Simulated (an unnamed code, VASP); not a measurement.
## ZnS: VASP beside the unnamed code

POSCAR

```
ZnS
1.0
    3.8826489777      0.0000000000      0.0000000000
   -1.9413244888      3.3624726487      0.0000000000
    0.0000000000      0.0000000000      6.3696988949
Zn S
2 2
Direct
    0.3333333333      0.6666666667      0.0003440772
    0.6666666667      0.3333333333      0.5003440772
    0.3333333333      0.6666666667      0.3746559228
    0.6666666667      0.3333333333      0.8746559228
```

File INCAR.step1:

```
SYSTEM = ZnS
  PREC = Accurate
  ENCUT = 520
  ISMEAR = 0
  SIGMA = 0.02
  LREAL = .FALSE.
  LASPH = .TRUE.
  NELM = 100
  GGA = PE
  ALGO = Normal
  EDIFF = 1E-4
  LWAVE = .TRUE.
  LCHARG = .FALSE.
```

The input INCAR.step2:

```
SYSTEM = ZnS
  PREC = Accurate
  ENCUT = 520
  EDIFF = 1E-7
  ISMEAR = 0
  SIGMA = 0.02
  LREAL = .FALSE.
  LASPH = .TRUE.
  NELM = 100
  ALGO = Normal
  ISIF = 2
  LWAVE = .FALSE.
  LCHARG = .FALSE.
  METAGGA = R2SCAN
  LMIXTAU = .TRUE.
  IBRION = 2
  NSW = 60
  EDIFFG = -0.008
  ISTART = 1
```

The input KPOINTS:

```
Automatic mesh
0
G
  6 6 4
  0 0 0
```

Input for the unnamed code:

```yaml
crystal:
  lattice:
    - [3.8826489777, 0.0, 0.0]
    - [-1.9413244888, 3.3624726487, 0.0]
    - [0.0, 0.0, 6.3696988949]
  atoms:
    - { symbol: Zn, position: [0.3333333333, 0.6666666667, 0.0003440772] }
    - { symbol: Zn, position: [0.6666666667, 0.3333333333, 0.5003440772] }
    - { symbol: S, position: [0.3333333333, 0.6666666667, 0.3746559228] }
    - { symbol: S, position: [0.6666666667, 0.3333333333, 0.8746559228] }
basis:
  ecutwfc: 500
kpoints:
  mp_grid: { grid: [6, 6, 4] }
hamiltonian:
  xc: r2scan
scf:
  occupations: { method: gaussian, width: 0.02 }
output:
  forces: true
  stress: true
  eigenvalues: true
relax:
  adjacent_minimum: "off"
  f_tol: 0.008
  max_steps: 40
```

Change from the starting cell: equal strain along all axes, cell held, atoms relaxed: +2.0 %.

Alike in both runs: task relaxation of the atoms; functional r2SCAN; k mesh 6 × 6 × 4; occupations gaussian, width 0.02 eV; no spin polarisation.

|  | VASP | unnamed code |
| --- | --- | --- |
| version | VASP 6.6.1 | unnamed code |
| potentials or method | VASP PAW PBE potentials, release 64 (Zn, S) | scalar-relativistic, plane waves, PAW |
| plane-wave cutoff (eV) | 520 | 500 |
| valence electrons in the cell | 36 | 36 |

The unnamed code gave:

```
gap on the k mesh at the Fermi level, each at its own relaxed structure (eV) : 2.50
```

Estimate VASP's values.

gap on the k mesh at the Fermi level, each at its own relaxed structure (eV): 2.51.

VASP's potentials were made for PBE, not for r2SCAN. The unnamed code's warnings: stress scf threshold loose.

Run times:

|  | VASP | unnamed code |
| --- | --- | --- |
| wall time | not given | 23 s |
| run on | 1 core | 1 thread |
| processor | Intel Xeon Platinum 8259CL (Skylake/Cascade Lake) | Intel Xeon Platinum 8259CL (Skylake/Cascade Lake) |
| launch command | `mpirun -np 1 vasp_std > vasp.out` | `dft run input.yaml --threads 1 --pin off --max-ram 2560MiB --backend cpu --events-out ev --progress --plain --runs-dir out` |

Each run was timed once on a shared host, so it is rough. The unnamed code's time covers its whole relaxation, of 2 steps. The unnamed code was a development build. These times show the scale of the cost.
